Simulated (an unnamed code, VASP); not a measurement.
## Two plane-wave programs on TePb

```
Pb Te
1.0
     0.00000    3.26784    3.26784
     3.26784    0.00000    3.26784
     3.26784    3.26784    0.00000
Pb Te
1 1
Cartesian
  0.0000 0.0000 0.0000
  3.2678 3.2678 3.2678
```

Alike in both runs: task single point; functional PBE; k mesh 8 × 8 × 8; occupations fermi-dirac, width 0.02 eV; non-collinear spin, spin-orbit coupling.

|  | VASP | unnamed code |
| --- | --- | --- |
| version | VASP 6.6.1 | unnamed code |
| potentials or method | VASP PAW PBE potentials, release 64 (Pb_d, Te) | plane waves, PAW |
| plane-wave cutoff (eV) | 520 | 420 |
| valence electrons in the cell | 20 | 30 |

|  | VASP | unnamed code | unnamed code less VASP |
| --- | --- | --- | --- |
| pressure (GPa) | 0.5 | 0.5 | -0.06 |

VASP's potentials hold 20 valence electrons a cell and the unnamed code's 30, so a difference there can come from the potentials and not from the codes.

Cost of the runs:

|  | VASP | unnamed code |
| --- | --- | --- |
| wall time | not given | 3.6 s |
| run on | 1 core | 4 threads |
| processor | Intel Xeon Platinum 8488C (Sapphire Rapids) | Intel Xeon Platinum 8559C (Emerald Rapids) |
| launch command | `mpirun -np 1 vasp_ncl > vasp.out` | `dft run input.yaml --threads 4 --pin off --max-ram 7372MiB --backend cpu --events-out ev --progress --plain --runs-dir out` |

Each time is that of a single run on a host shared with other jobs, which can slow it. A run may also have computed things that aren't shown. The unnamed code was a development build.
